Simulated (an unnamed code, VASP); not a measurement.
**CsPtS: VASP beside the unnamed code**

```xyz
3
Lattice="4.3641 0.0000 0.0000 0.0000 4.3641 0.0000 0.0000 0.0000 4.4450" Properties=species:S:1:pos:R:3 pbc="T T T"
Cs    0.0000    0.0000    0.0000
Pt    2.1821    2.1821    0.0000
S     2.1821    2.1821    2.2225
```

Change from the starting cell: species swapped into the DyCoC type (P4/mmm, No. 123).

Alike in both runs: task relaxation of cell and atoms; functional PBE; k mesh 4 × 4 × 4; occupations gaussian, width 0.1 eV; no spin polarisation.

```csv
,VASP,unnamed code
version,VASP 6.6.1,unnamed code
potentials or method,"VASP PAW PBE potentials, release 64 (Cs_sv, Pt, S), cutoff 600 eV","scalar-relativistic, plane waves, PAW"
valence electrons in the cell,25,33
```

```csv
,VASP,unnamed code,unnamed code less VASP
"gap on the k mesh at the Fermi level, each at its own relaxed structure (eV)",none,none,-
relaxed volume (Å³/atom),38.14,37.53,-0.612
relaxed length of the cell vector where the two differ most in proportion (Å),5.148,5.104,-0.0446
```

A gap of «none» marks a metal or a gap that the smearing closes. VASP's potentials hold 25 valence electrons a cell and the unnamed code's 33, so a difference there can come from the potentials and not from the codes.

Neither program's run includes spin-orbit coupling. Noted on VASP's run: the volume moved by over 15 %.

Cost of the runs:

- unnamed code: 9.8 s of wall time on 1 thread of an Intel Xeon 6975P-C (Granite Rapids), started by `dft run input.yaml --threads 1 --pin off --max-ram 2560MiB --backend cpu --events-out ev --progress --plain --runs-dir out`.

Each run was timed once on a shared host, so it is rough. The unnamed code's time covers its whole relaxation, of 8 steps. The unnamed code was a development build. These times show the scale of the cost.
